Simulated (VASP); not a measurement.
# SiC3 (Fm-3m) in VASP: single point with PBE

Aim: the single point of SiC3 with PBE.

All numbers are computed with VASP 6.6.1; they aren't measurements. Logs are shortened: lines on timing, memory, paths and dates and some standing lists are left out, and cuts for length are marked.

## (1) The cell of the first run

The structure is cubic, space group Fm-3m (No. 225). Conventional cell: a = 5.096 Å, b = 5.096 Å, c = 5.096 Å, α = 90.00°, β = 90.00°, γ = 90.00°. Within 2.9 Å of Si (site symmetry m-3m) lie 14 C at 2.21 to 2.55 Å. Within 2.9 Å of C (site symmetry -43m) lie 4 Si at 2.21 Å and 10 C at 2.21 to 2.55 Å. Within 2.9 Å of C (site symmetry m-3m) lie 8 C at 2.21 Å and 6 Si at 2.55 Å.

The cell was built from a structure type or drawn by symmetry, and may not be a known phase.

## (2) Single point, PBE

Input file INCAR:

```
SYSTEM = SiC3
PREC = Accurate ; ENCUT = 600
EDIFF = 1E-6 ; ISMEAR = 0
SIGMA = 0.2 ; LREAL = .FALSE.
LASPH = .TRUE. ; NELM = 120
ALGO = Normal ; ISIF = 2
LWAVE = .FALSE. ; LCHARG = .FALSE.
GGA = PE ; NBANDS = 16
GGA_COMPAT = .FALSE.
```

Input file KPOINTS:

```
regular mesh
0
G
  6 6 6
  0 0 0
```

Input file POSCAR:

```
SiC3
1.0
    0.0000000000      2.5481715445      2.5481715445
    2.5481715445      0.0000000000      2.5481715445
    2.5481715445      2.5481715445      0.0000000000
Si C
1 3
Direct
    0.0000000000      0.0000000000      0.0000000000
    0.2500000000      0.2500000000      0.2500000000
    0.7500000000      0.7500000000      0.7500000000
    0.5000000000      0.5000000000      0.5000000000
```

Potentials or basis: VASP PAW PBE potentials, release 64 (Si, C).

Command:

```console
$ cat potpaw_PBE.64/Si/POTCAR potpaw_PBE.64/C/POTCAR > POTCAR
$ mpirun -np 1 vasp_std > vasp.out
```

OUTCAR:

```text
SYSTEM = SiC3
   PREC = Accurate
   ENCUT = 600
   EDIFF = 1E-6
   ISMEAR = 0
   LREAL = .FALSE.
   LASPH = .TRUE.
   NELM = 120
   ISIF = 2
   GGA = PE

 ion  position               nearest neighbor table
   1  0.000  0.000  0.000-   3 2.21   3 2.21   3 2.21   2 2.21   2 2.21   2 2.21   3 2.21   2 2.21
                             4 2.55   4 2.55   4 2.55   4 2.55   4 2.55   4 2.55
   2  0.250  0.250  0.250-   1 2.21   1 2.21   1 2.21   1 2.21
   3  0.750  0.750  0.750-   1 2.21   1 2.21   1 2.21   1 2.21
   4  0.500  0.500  0.500-   1 2.55   1 2.55   1 2.55   1 2.55   1 2.55   1 2.55

  LATTYP: Found a face centered cubic cell.
 ALAT       =     5.0963430890

  Lattice vectors:

 A1 = (   0.0000000000,   2.5481715445,   2.5481715445)
 A2 = (   2.5481715445,   0.0000000000,   2.5481715445)
 A3 = (   2.5481715445,   2.5481715445,   0.0000000000)

Analysis of symmetry for initial positions (statically):
=====================================================================
 Subroutine PRICEL returns:
 Original cell was already a primitive cell.

 Routine SETGRP: Setting up the symmetry group for a
 face centered cubic supercell.

 Subroutine GETGRP returns: Found 48 space group operations
 (whereof 48 operations were pure point group operations)
 out of a pool of 48 trial point group operations.

The static configuration has the point symmetry O_h .

Analysis of symmetry for dynamics (positions and initial velocities):
=====================================================================
 Subroutine PRICEL returns:
 Original cell was already a primitive cell.

 Routine SETGRP: Setting up the symmetry group for a
 face centered cubic supercell.

 Subroutine GETGRP returns: Found 48 space group operations
 (whereof 48 operations were pure point group operations)
 out of a pool of 48 trial point group operations.

The dynamic configuration has the point symmetry O_h .

 Subroutine INISYM returns: Found 48 space group operations
 (whereof 48 operations are pure point group operations),
 and found     1 'primitive' translations

----------------------------------------------------------------------------------------

                                     Primitive cell

  volume of cell :      33.0915

  direct lattice vectors                    reciprocal lattice vectors
     0.000000000  2.548171545  2.548171545    -0.196219129  0.196219129  0.196219129
     2.548171545  0.000000000  2.548171545     0.196219129 -0.196219129  0.196219129
     2.548171545  2.548171545  0.000000000     0.196219129  0.196219129 -0.196219129

  length of vectors
     3.603658757  3.603658757  3.603658757     0.339861500  0.339861500  0.339861500

  position of ions in fractional coordinates (direct lattice)
     0.000000000  0.000000000  0.000000000
     0.250000000  0.250000000  0.250000000
     0.750000000  0.750000000  0.750000000
     0.500000000  0.500000000  0.500000000

  ion indices of the primitive-cell ions
   primitive index   ion index
                 1           1
                 2           2
                 3           3
                 4           4

----------------------------------------------------------------------------------------

 KPOINTS: regular mesh

Automatic generation of k-mesh.
 Grid dimensions read from file:
 generate k-points for:    6    6    6

 Generating k-lattice:

  Cartesian coordinates                     Fractional coordinates (reciprocal lattice)
    -0.032703188  0.032703188  0.032703188     0.166666667  0.000000000  0.000000000
     0.032703188 -0.032703188  0.032703188     0.000000000  0.166666667  0.000000000
     0.032703188  0.032703188 -0.032703188     0.000000000  0.000000000  0.166666667

  Length of vectors
     0.056643583  0.056643583  0.056643583

  Shift w.r.t. Gamma in fractional coordinates (k-lattice)
     0.000000000  0.000000000  0.000000000

 Subroutine IBZKPT returns following result:
 ===========================================

 Found     16 irreducible k-points:

 Following reciprocal coordinates:
            Coordinates               Weight
  0.000000  0.000000  0.000000      1.000000
  0.166667  0.000000  0.000000      8.000000
  0.333333  0.000000  0.000000      8.000000
  0.500000  0.000000  0.000000      4.000000
  0.166667  0.166667  0.000000      6.000000
  0.333333  0.166667  0.000000     24.000000
[... 8 lines left out ...]
 -0.333333  0.333333  0.166667     24.000000
 -0.333333  0.500000  0.166667     12.000000
   k-points           NKPTS =     16   k-points in BZ     NKDIM =     16   number of bands    NBANDS=     16
   number of dos      NEDOS =    301   number of ions     NIONS =      4
   total plane-waves  NPLWV =  27000
   dimension x,y,z NGX =    30 NGY =   30 NGZ =   30
   dimension x,y,z NGXF=    60 NGYF=   60 NGZF=   60
   ions per type =               1   3
   NGX,Y,Z   is equivalent  to a cutoff of  13.84, 13.84, 13.84 a.u.
   NGXF,Y,Z  is equivalent  to a cutoff of  27.68, 27.68, 27.68 a.u.
 SYSTEM =  SiC3
   PREC   = accura    normal or accurate (medium, high low for compatibility)
   ISTART =      0    job   : 0-new  1-cont  2-samecut
   ICHARG =      2    charge: 1-file 2-atom 10-const
   ISPIN  =      1    spin polarized calculation?
   LNONCOLLINEAR =      F non collinear calculations
   LSORBIT =      F    spin-orbit coupling
   LASPH  =      T    aspherical Exc in radial PAW
   ENCUT  =  600.0 eV  44.10 Ry    6.64 a.u.   7.20  7.20  7.20*2*pi/ulx,y,z
   NELM   =    120;   NELMIN=  2; NELMDL= -5     # of ELM steps
   EDIFF  = 0.1E-05   stopping-criterion for ELM
   LREAL  =      F    real-space projection
   EDIFFG = 0.1E-04   stopping-criterion for IOM
   NSW    =      0    number of steps for IOM
   IBRION =     -1    ionic relax: 0-MD 1-quasi-New 2-CG
   NFREE  =      0    steps in history (QN), initial steepest desc. (CG)
   ISIF   =      2    stress and relaxation
   ISYM   =      2    0-nonsym 1-usesym 2-fastsym
   POTIM  = 0.5000    time-step for ionic-motion
   TEBEG  =    0.0;   TEEND  =   0.0 temperature during run
   PSTRESS=    0.0 pullay stress
   NELECT =      16.0000    total number of electrons
   NUPDOWN=      -1.0000    fix difference up-down
   EMIN   =  10.00;   EMAX   =-10.00  energy-range for DOS
   EFERMI =   0.00;   METHOD = LEGACY
   ISMEAR =     0;   SIGMA  =   0.20  broadening in eV -4-tet -1-fermi 0-gaus
   EFERMI_NEDOS =   21; number of points for ismear=-14 and -15
   IALGO  =     38    algorithm
   IMIX   =      4    mixing-type and parameters
     AMIX     =   0.40;   BMIX     =  1.00
     AMIX_MAG =   1.60;   BMIX_MAG =  1.00
  volume/ion in A,a.u.               =       8.27        55.83
  Fermi-wavevector in a.u.,A,eV,Ry     =   1.284920  2.428147 22.463491  1.651020
  Thomas-Fermi vector in A             =   2.417085
   LORBIT       =      0    0 simple, 1 ext, 2 COOP (PROOUT), +10 PAW based schemes
   GGA     = PE    functional components
   LHFCALC =     F    Hartree Fock is set to
   AEXX    =    0.0000 exact exchange contribution
   IVDW    =     0    specifies the selected vdW correction
   LEPSILON=     F    determine dielectric tensor
   LRPA    =     F    only Hartree local field effects (RPA)
 non-spin polarized calculation
 Gauss-broadening in eV      SIGMA  =   0.20
  energy-cutoff  :      600.00
  volume of cell :       33.09
 maximum number of plane-waves:      1125
 NGX is ok and might be reduce to    30
   NGX = 15   NGY = 15   NGZ = 15

 number of electron      16.0000000 magnetization

 Free energy of the ion-electron system (eV)
  ---------------------------------------------------
  ext. energy  EPLUGINS =         0.00000000
  ---------------------------------------------------
  free energy    TOTEN  =       -20.80368214 eV

  energy without entropy =      -20.76025953  energy(sigma->0) =      -20.78197084

 E-fermi :   9.2655     XC(G=0): -12.5001

 val. band max:        9.1708627679   @ k =  -0.1667   0.1667   0.0000
 cond. band min:       9.2925150443   @ k =  -0.3333   0.3333   0.0000
 fundamental gap:      0.1216522764
 Fermi energy:         9.2654566041

 k-point     1 :       0.0000    0.0000    0.0000
  band No.  band energies     occupation
      1      -8.5229      2.00000
      2       3.1322      2.00000
      3       4.8532      2.00000
      4       5.7752      2.00000
      5       5.7752      2.00000
      6       5.7752      2.00000
[... 8 lines left out ...]
     15      17.3243      0.00000
     16      19.5543      0.00000

 k-point     2 :       0.1667    0.0000    0.0000
  band No.  band energies     occupation
      1      -8.1072      2.00000
      2       1.2776      2.00000
      3       3.5124      2.00000
      4       5.0418      2.00000
      5       5.0418      2.00000
      6       5.9333      2.00000
[... 8 lines left out ...]
     15      18.3923      0.00000
     16      18.6504      0.00000

 k-point     3 :       0.3333    0.0000    0.0000
  band No.  band energies     occupation
      1      -6.8710      2.00000
      2      -2.0001      2.00000
      3       2.9455      2.00000
      4       4.5772      2.00000
      5       4.5772      2.00000
      6       5.6628      2.00000
[... 8 lines left out ...]
     15      17.8329      0.00000
     16      19.1722      0.00000

 k-point     4 :       0.5000    0.0000    0.0000
  band No.  band energies     occupation
      1      -5.1165      2.00000
      2      -4.4915      2.00000
      3       2.8080      2.00000
      4       4.5574      2.00000
      5       4.5574      2.00000
      6       5.2819      2.00000
[... 8 lines left out ...]
     15      16.7550      0.00000
     16      20.8795      0.00000
[... 172 lines left out ...]
 k-point    14 :       0.5000    0.3333    0.1667
  band No.  band energies     occupation
      1      -5.7877      2.00000
      2      -1.3518      2.00000
      3      -0.7218      2.00000
      4       1.0914      2.00000
      5       4.7833      2.00000
      6       6.0146      2.00000
[... 8 lines left out ...]
     15      18.6362      0.00000
     16      18.8361      0.00000

 k-point    15 :      -0.3333    0.3333    0.1667
  band No.  band energies     occupation
      1      -4.0640      2.00000
      2      -3.4792      2.00000
      3      -0.9834      2.00000
      4       0.2783      2.00000
      5       5.4576      2.00000
      6       5.7049      2.00000
[... 8 lines left out ...]
     15      19.0030      0.00000
     16      19.7471      0.00000

 k-point    16 :      -0.3333    0.5000    0.1667
  band No.  band energies     occupation
      1      -3.3945      2.00000
      2      -2.9800      2.00000
      3      -1.8578      2.00000
      4      -0.5077      2.00000
      5       4.3129      2.00000
      6       5.6416      2.00000
[... 8 lines left out ...]
     15      19.0322      0.00000
     16      19.3385      0.00000

------------------------ aborting loop because EDIFF is reached ----------------------------------------

  FORCE on cell =-STRESS in cart. coord.  units (eV):
  Direction    XX          YY          ZZ          XY          YZ          ZX
  --------------------------------------------------------------------------------------
  -------------------------------------------------------------------------------------
  Total       -0.0654409     -0.0654409     -0.0654409      0.0000000      0.0000000      0.0000000
  in kB       -3.1684284     -3.1684284     -3.1684284      0.0000000      0.0000000      0.0000000
  external PRESSURE =      -3.1684284 kB  Pullay stress =       0.0000000 kB

 VOLUME and BASIS-vectors are now :
 -----------------------------------------------------------------------------
  energy-cutoff  :      600.00
  volume of cell :       33.09
      direct lattice vectors                 reciprocal lattice vectors
     0.000000000  2.548171545  2.548171545    -0.196219129  0.196219129  0.196219129
     2.548171545  0.000000000  2.548171545     0.196219129 -0.196219129  0.196219129
     2.548171545  2.548171545  0.000000000     0.196219129  0.196219129 -0.196219129

 POSITION                                       TOTAL-FORCE (eV/Angst)
 -----------------------------------------------------------------------------------
      0.00000      0.00000      0.00000        -0.000000     -0.000000     -0.000000
      1.27409      1.27409      1.27409         0.000000      0.000000      0.000000
      3.82226      3.82226      3.82226         0.000000     -0.000000      0.000000
      2.54817      2.54817      2.54817        -0.000000     -0.000000     -0.000000
 -----------------------------------------------------------------------------------
    total drift:                                0.000000     -0.000000      0.000000

  FREE ENERGIE OF THE ION-ELECTRON SYSTEM (eV)
  ---------------------------------------------------
  free  energy   TOTEN  =       -20.8036821402 eV

  energy  without entropy=      -20.7602595323  energy(sigma->0) =      -20.78197084
```

It took 6.8 s on 1 thread of Intel Xeon Platinum 8488C (Sapphire Rapids), shared host; peak memory 0.16 GiB.

What came out:

```
Free energy            : -20.8037 eV
Pressure               : -0.3 GPa
Band gap on the k mesh : zero (bands 8 and 9 overlap by 4.42 eV)
```
